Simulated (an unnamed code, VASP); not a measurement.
## NiSb in VASP and in the unnamed code

```
Sb Ni
1.0
     3.92800    0.00000    0.00000
    -1.96400    3.40175    0.00000
     0.00000    0.00000    5.12000
Sb Ni
2 2
Cartesian
  1.9640 1.1339 3.8400
  0.0000 2.2678 1.2800
  0.0000 0.0000 2.5600
  0.0000 0.0000 0.0000
```

Alike in both runs: task single point; functional PBE; k mesh 7 × 7 × 5; occupations fermi-dirac, width 0.05 eV; collinear spin; fixed moment 2.5 μB.

|  | VASP | unnamed code |
| --- | --- | --- |
| version | VASP 6.6.1 | unnamed code |
| potentials or method | VASP PAW PBE potentials, release 64 (Sb_d_GW, Ni_sv_GW) | unnamed-code PAW |
| plane-wave cutoff (eV) | 690 | 420 |
| valence electrons in the cell | 66 | 66 |

```tsv
	VASP	unnamed code	unnamed code less VASP
pressure (GPa)	9.3	9.5	+0.22
traceless stress, the component that is largest in VASP (GPa)	-1.38	-1.37	+0.008
net moment per atom (μB)	0.63	0.63	0.000
size of the moment on the site where the two differ most (μB)	0.28	0.20	-0.082
```

Site moments also hang on the region over which each program counts them.

Neither program's run includes spin-orbit coupling.

Run times:

- unnamed code: 4.9 s of wall time on 2 threads of an Arm Neoverse V2, started by `dft run input.yaml --threads 2 --pin off --max-ram 5632MiB --backend cpu --events-out ev --progress --plain --runs-dir out`.

Each run was timed once on a shared host, so it is rough. A run may also have computed things that aren't shown. The unnamed code was a development build. These times show the scale of the cost.
